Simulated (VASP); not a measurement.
# PtSe2 (R3m) in VASP: settings compared

Aim: see how the results for PtSe2 move with the level of theory and the settings. Levels: PBE, LDA. Tasks: single point.

All numbers are computed with VASP 6.6.1; they aren't measurements. Logs are shortened: lines on timing, memory, paths and dates and some standing lists are left out, and cuts for length are marked.

### 1 The cell of the first run

The structure is trigonal, space group R3m (No. 160). The conventional cell has a = 3.641 Å, b = 3.641 Å, c = 16.454 Å, α = 90.00°, β = 90.00°, γ = 120.00°. Pt (site symmetry 3m) has 6 Se at 2.54 to 2.57 Å within 3.4 Å. Se (site symmetry 3m) has 3 Pt at 2.57 Å and 4 Se at 2.90 to 3.33 Å within 3.4 Å. Se (site symmetry 3m) has 3 Pt at 2.54 Å and 4 Se at 2.90 to 3.33 Å within 3.4 Å.

### 2 Single point, PBE

The input, INCAR:

```
  PREC = Accurate
  ENCUT = 500
  EDIFF = 1E-6
  ISMEAR = -1
  SIGMA = 0.02
  LREAL = False
  LASPH = True
  NELM = 120
  ALGO = Normal
  ISIF = 2
  LWAVE = False
  LCHARG = False
  GGA = PE
  NBANDS = 18
  GGA_COMPAT = False
```

The input, KPOINTS:

```
Automatic mesh
0
Gamma
  6 6 6
```

The input, POSCAR:

```
PtSe2
1.0
    1.8204971913      1.0510645434      5.4845021447
   -1.8204971913      1.0510645434      5.4845021447
    0.0000000000     -2.1021290869      5.4845021447
Pt Se
1 2
Direct
   -0.0007636735     -0.0007636735     -0.0007636735
    0.4219829424      0.4219829424      0.4219829424
    0.2454473977      0.2454473977      0.2454473977
```

Potentials or basis: VASP PAW PBE potentials, release 64 (Pt, Se).

The run is started by

```
cat potpaw_PBE.64/Pt/POTCAR potpaw_PBE.64/Se/POTCAR > POTCAR
mpirun -np 1 vasp_std > vasp.out
```

OUTCAR:

```text
PREC = Accurate
   ENCUT = 500
   EDIFF = 1E-6
   ISMEAR = -1
   LREAL = False
   LASPH = True
   NELM = 120
   ISIF = 2
   GGA = PE

 ion  position               nearest neighbor table
   1  0.999  0.999  0.999-   3 2.54   3 2.54   3 2.54   2 2.57   2 2.57   2 2.57
   2  0.422  0.422  0.422-   1 2.57   1 2.57   1 2.57
   3  0.245  0.245  0.245-   1 2.54   1 2.54   1 2.54

  LATTYP: Found a trigonal (rhomboedric) cell.
 ALAT       =     5.8735602894
 COS(alpha) =     0.8078647011

  Lattice vectors:

 A1 = (   1.8204971913,   1.0510645434,   5.4845021447)
 A2 = (  -1.8204971913,   1.0510645434,   5.4845021447)
 A3 = (   0.0000000000,  -2.1021290869,   5.4845021447)

Analysis of symmetry for initial positions (statically):
=====================================================================
 Subroutine PRICEL returns:
 Original cell was already a primitive cell.

 Routine SETGRP: Setting up the symmetry group for a
 trigonal (rhombohedral) supercell.

 Subroutine GETGRP returns: Found  6 space group operations
 (whereof  6 operations were pure point group operations)
 out of a pool of 12 trial point group operations.

The static configuration has the point symmetry C_3v.

Analysis of symmetry for dynamics (positions and initial velocities):
=====================================================================
 Subroutine PRICEL returns:
 Original cell was already a primitive cell.

 Routine SETGRP: Setting up the symmetry group for a
 trigonal (rhombohedral) supercell.

 Subroutine GETGRP returns: Found  6 space group operations
 (whereof  6 operations were pure point group operations)
 out of a pool of 12 trial point group operations.

The dynamic configuration has the point symmetry C_3v.

 Subroutine INISYM returns: Found  6 space group operations
 (whereof  6 operations are pure point group operations),
 and found     1 'primitive' translations

----------------------------------------------------------------------------------------

                                     Primitive cell

  volume of cell :      62.9663

  direct lattice vectors                    reciprocal lattice vectors
     1.820497191  1.051064543  5.484502145     0.274650245  0.158569393  0.060777318
    -1.820497191  1.051064543  5.484502145    -0.274650245  0.158569393  0.060777318
     0.000000000 -2.102129087  5.484502145     0.000000000 -0.317138786  0.060777318

  length of vectors
     5.873560289  5.873560289  5.873560289     0.322910037  0.322910037  0.322910037

  position of ions in fractional coordinates (direct lattice)
     0.999236326  0.999236326  0.999236326
     0.421982942  0.421982942  0.421982942
     0.245447398  0.245447398  0.245447398

  ion indices of the primitive-cell ions
   primitive index   ion index
                 1           1
                 2           2
                 3           3

----------------------------------------------------------------------------------------

 KPOINTS: Automatic mesh

Automatic generation of k-mesh.
 Grid dimensions read from file:
 generate k-points for:    6    6    6

 Generating k-lattice:

  Cartesian coordinates                     Fractional coordinates (reciprocal lattice)
     0.045775041  0.026428232  0.010129553     0.166666667  0.000000000  0.000000000
    -0.045775041  0.026428232  0.010129553     0.000000000  0.166666667  0.000000000
     0.000000000 -0.052856464  0.010129553     0.000000000  0.000000000  0.166666667

  Length of vectors
     0.053818340  0.053818340  0.053818340

  Shift w.r.t. Gamma in fractional coordinates (k-lattice)
     0.000000000  0.000000000  0.000000000

 Subroutine IBZKPT returns following result:
 ===========================================

 Found     32 irreducible k-points:

 Following reciprocal coordinates:
            Coordinates               Weight
  0.000000  0.000000  0.000000      1.000000
  0.166667 -0.000000  0.000000      6.000000
  0.333333 -0.000000  0.000000      6.000000
  0.500000 -0.000000 -0.000000      3.000000
  0.166667  0.166667  0.000000      6.000000
  0.333333  0.166667 -0.000000     12.000000
[... 16 lines left out ...]
  0.500000  0.500000  0.166667      6.000000
 -0.333333  0.500000  0.166667     12.000000
 [... further k-points ...]
   k-points           NKPTS =     32   k-points in BZ     NKDIM =     32   number of bands    NBANDS=     18
   number of dos      NEDOS =    301   number of ions     NIONS =      3
   total plane-waves  NPLWV = 110592
   dimension x,y,z NGX =    48 NGY =   48 NGZ =   48
   dimension x,y,z NGXF=    96 NGYF=   96 NGZF=   96
   ions per type =               1   2
   NGX,Y,Z   is equivalent  to a cutoff of  13.59, 13.59, 13.59 a.u.
   NGXF,Y,Z  is equivalent  to a cutoff of  27.17, 27.17, 27.17 a.u.
 SYSTEM =  unknown system
   PREC   = accura    normal or accurate (medium, high low for compatibility)
   ISTART =      0    job   : 0-new  1-cont  2-samecut
   ICHARG =      2    charge: 1-file 2-atom 10-const
   ISPIN  =      1    spin polarized calculation?
   LNONCOLLINEAR =      F non collinear calculations
   LSORBIT =      F    spin-orbit coupling
   LASPH  =      T    aspherical Exc in radial PAW
   ENCUT  =  500.0 eV  36.75 Ry    6.06 a.u.  10.71 10.71 10.71*2*pi/ulx,y,z
   NELM   =    120;   NELMIN=  2; NELMDL= -5     # of ELM steps
   EDIFF  = 0.1E-05   stopping-criterion for ELM
   LREAL  =      F    real-space projection
   EDIFFG = 0.1E-04   stopping-criterion for IOM
   NSW    =      0    number of steps for IOM
   IBRION =     -1    ionic relax: 0-MD 1-quasi-New 2-CG
   NFREE  =      0    steps in history (QN), initial steepest desc. (CG)
   ISIF   =      2    stress and relaxation
   ISYM   =      2    0-nonsym 1-usesym 2-fastsym
   POTIM  = 0.5000    time-step for ionic-motion
   TEBEG  =    0.0;   TEEND  =   0.0 temperature during run
   PSTRESS=    0.0 pullay stress
   NELECT =      22.0000    total number of electrons
   NUPDOWN=      -1.0000    fix difference up-down
   EMIN   =  10.00;   EMAX   =-10.00  energy-range for DOS
   EFERMI =   0.00;   METHOD = LEGACY
   ISMEAR =    -1;   SIGMA  =   0.02  broadening in eV -4-tet -1-fermi 0-gaus
   EFERMI_NEDOS =   21; number of points for ismear=-14 and -15
   IALGO  =     38    algorithm
   IMIX   =      4    mixing-type and parameters
     AMIX     =   0.40;   BMIX     =  1.00
     AMIX_MAG =   1.60;   BMIX_MAG =  1.00
  volume/ion in A,a.u.               =      20.99       141.64
  Fermi-wavevector in a.u.,A,eV,Ry     =   1.153045  2.178940 18.089135  1.329514
  Thomas-Fermi vector in A             =   2.289692
   LORBIT       =      0    0 simple, 1 ext, 2 COOP (PROOUT), +10 PAW based schemes
   GGA     = PE    functional components
   LHFCALC =     F    Hartree Fock is set to
   AEXX    =    0.0000 exact exchange contribution
   IVDW    =     0    specifies the selected vdW correction
   LEPSILON=     F    determine dielectric tensor
   LRPA    =     F    only Hartree local field effects (RPA)
 non-spin polarized calculation
  energy-cutoff  :      500.00
  volume of cell :       62.97
 maximum number of plane-waves:      1633
 NGX is ok and might be reduce to    48

 number of electron      22.0000000 magnetization

 Free energy of the ion-electron system (eV)
  ---------------------------------------------------
  ext. energy  EPLUGINS =         0.00000000
  ---------------------------------------------------
  free energy    TOTEN  =       -13.06870083 eV

  energy without entropy =      -13.06620503  energy(sigma->0) =      -13.06745293

 E-fermi :   6.1157     XC(G=0): -10.5236

 val. band max:        6.1066505763   @ k =   0.5000   0.5000   0.1667
 cond. band min:       6.1963794853   @ k =  -0.3333   0.3333   0.1667
 fundamental gap:      0.0897289090
 Fermi energy:         6.1157302759

 k-point     1 :       0.0000    0.0000    0.0000
  band No.  band energies     occupation
      1      -9.5010      2.00000
      2      -6.9978      2.00000
      3      -1.3373      2.00000
      4       1.0318      2.00000
      5       1.0318      2.00000
      6       1.6790      2.00000
[... 10 lines left out ...]
     17      14.0052      0.00000
     18      15.7774      0.00000

 k-point     2 :       0.1667   -0.0000    0.0000
  band No.  band energies     occupation
      1      -9.2373      2.00000
      2      -6.9708      2.00000
      3      -1.0022      2.00000
      4       0.6420      2.00000
      5       1.2771      2.00000
      6       1.4479      2.00000
[... 10 lines left out ...]
     17      14.6617      0.00000
     18      14.7365      0.00000

 k-point     3 :       0.3333   -0.0000    0.0000
  band No.  band energies     occupation
      1      -8.6180      2.00000
      2      -6.9175      2.00000
      3      -0.6840      2.00000
      4       0.1328      2.00000
      5       0.9807      2.00000
      6       1.3479      2.00000
[... 10 lines left out ...]
     17      15.8142      0.00000
     18      15.8411      0.00000

 k-point     4 :       0.5000   -0.0000   -0.0000
  band No.  band energies     occupation
      1      -8.2345      2.00000
      2      -6.9028      2.00000
      3      -0.9846      2.00000
      4       0.0573      2.00000
      5       0.7925      2.00000
      6       1.1977      2.00000
[... 375 lines left out ...]
      4       0.2084      2.00000
      5       0.7208      2.00000
      6       1.6762      2.00000
[... 10 lines left out ...]
     17      14.3391      0.00000
     18      15.6038      0.00000

 k-point    23 :       0.5000    0.5000    0.1667
  band No.  band energies     occupation
      1      -8.2893      2.00000
      2      -7.4440      2.00000
      3      -0.2938      2.00000
      4       0.4591      2.00000
      5       1.1528      2.00000
      6       1.2560      2.00000
[... 10 lines left out ...]
     17      14.0831      0.00000
     18      15.0861      0.00000

 k-point    24 :      -0.3333    0.5000    0.1667
  band No.  band energies     occupation
      1      -8.0128      2.00000
      2      -7.2471      2.00000
      3      -0.4631      2.00000
      4       0.1903      2.00000
      5       1.0104      2.00000
      6       1.3607      2.00000
[... 10 lines left out ...]
     17      14.2311      0.00000
     18      15.4445      0.00000

 [... further k-points ...]

------------------------ aborting loop because EDIFF is reached ----------------------------------------

  FORCE on cell =-STRESS in cart. coord.  units (eV):
  Direction    XX          YY          ZZ          XY          YZ          ZX
  --------------------------------------------------------------------------------------
  -------------------------------------------------------------------------------------
  Total        1.4429987      1.4429987      1.3216103     -0.0000000     -0.0000000      0.0000000
  in kB       36.7171244     36.7171244     33.6283939     -0.0000000     -0.0000000      0.0000000
  external PRESSURE =      35.6875476 kB  Pullay stress =       0.0000000 kB

 VOLUME and BASIS-vectors are now :
 -----------------------------------------------------------------------------
  energy-cutoff  :      500.00
  volume of cell :       62.97
      direct lattice vectors                 reciprocal lattice vectors
     1.820497191  1.051064543  5.484502145     0.274650245  0.158569393  0.060777318
    -1.820497191  1.051064543  5.484502145    -0.274650245  0.158569393  0.060777318
     0.000000000 -2.102129087  5.484502145     0.000000000 -0.317138786  0.060777318

 POSITION                                       TOTAL-FORCE (eV/Angst)
 -----------------------------------------------------------------------------------
      0.00000     -0.00000     16.44094         0.000000     -0.000000      0.017666
      0.00000     -0.00000      6.94310         0.000000     -0.000000      0.306509
      0.00000     -0.00000      4.03847         0.000000      0.000000     -0.324175
 -----------------------------------------------------------------------------------
    total drift:                                0.000000     -0.000000     -0.000365

  FREE ENERGIE OF THE ION-ELECTRON SYSTEM (eV)
  ---------------------------------------------------
  free  energy   TOTEN  =       -13.0687008342 eV

  energy  without entropy=      -13.0662050284  energy(sigma->0) =      -13.06745293
```

Wall time 2.1 min (1 thread of Intel Xeon 8481C, shared host); peak memory 0.31 GiB.

Results:

```
Free energy            : -13.0687 eV
Pressure               : 3.6 GPa
Largest force          : 0.324 eV/Å
Band gap on the k mesh : zero (bands 11 and 12 overlap by 0.73 eV)
```

Forces on the atoms (eV/Å):
```
Pt   0.000  0.000  0.018
Se   0.000  0.000  0.307
Se   0.000  0.000 -0.324
```

Levels at points of the mesh, in eV from the Fermi level:
```csv
k point,band 7,band 8,band 9,band 10,band 11,band 12,band 13,band 14,band 15,band 16
"(0.00, 0.00, 0.00)",-4.44,-2.82,0.09,0.09,0.62,0.87,0.87,2.40,5.83,7.89
"(0.50, 0.00, 0.00)",-3.56,-3.07,-2.45,-2.16,-1.47,0.62,1.00,3.36,5.12,6.11
"(0.50, 0.50, 0.00)",-3.81,-3.27,-2.77,-2.13,-1.96,0.33,1.76,4.07,6.38,7.13
"(0.50, 0.50, 0.50)",-4.38,-2.83,-2.15,0.35,0.35,0.63,0.63,3.24,6.11,7.40
```

Caveat: the cell stands under pressure; spin-orbit coupling is left out, which moves the levels of the heavy elements.

### 3 Single point, LDA

The input, INCAR:

```
SYSTEM = PtSe2
PREC = Accurate
ENCUT = 500
EDIFF = 1E-6
ISMEAR = -1
SIGMA = 0.02
LREAL = .FALSE.
LASPH = .TRUE.
NELM = 120
ALGO = Normal
ISIF = 2
LWAVE = .FALSE.
LCHARG = .TRUE.
LELF = .TRUE.
LVHAR = .TRUE.
NBANDS = 18
GGA_COMPAT = .FALSE.
```

The input, KPOINTS:

```
Automatic mesh
0
G
  4 4 4
  0 0 0
```

POSCAR is that of step 2.

Potentials or basis: VASP PAW LDA potentials, release 64 (Pt, Se).

The run is started by

```
cat potpaw_LDA.64/Pt/POTCAR potpaw_LDA.64/Se/POTCAR > POTCAR
mpirun -np 1 vasp_std > vasp.out
```

It took 66 s on 1 thread of Intel Xeon 8481C, shared host; peak memory 0.24 GiB.

It converged, with:

- Free energy: -15.8721 eV
- Pressure: -3.4 GPa
- Largest force: 0.057 eV/Å
- Band gap on the k mesh: zero (bands 11 and 12 overlap by 0.94 eV)

Forces in eV/Å, atoms in the order of the input:
```
Pt   0.000  0.000  0.023
Se   0.000  0.000 -0.057
Se   0.000  0.000  0.034
```

Stress tensor (GPa, compression positive):
```
-3.63  0.00  0.00
 0.00 -3.63  0.00
 0.00  0.00 -2.95
```

Levels at points of the mesh, in eV from the Fermi level:
```csv
k point,band 8,band 9,band 10,band 11,band 12,band 13,band 14,band 15
"(0.00, 0.00, 0.00)",-2.76,0.12,0.12,0.66,0.91,0.91,2.31,5.75
"(0.50, 0.00, 0.00)",-3.02,-2.41,-2.12,-1.43,0.64,0.99,3.35,5.07
"(0.50, 0.50, 0.00)",-3.24,-2.72,-2.09,-1.92,0.32,1.80,4.05,6.34
"(0.50, 0.50, 0.50)",-2.84,-2.10,0.39,0.39,0.67,0.67,3.18,6.01
```

Caveat: the k points lie up to 0.51 Å⁻¹ apart, too coarse for converged energies and pressures of a metal; spin-orbit coupling is left out, which moves the levels of the heavy elements.

The gap in the log of VASP goes by the Fermi energy; the results here count the filled bands.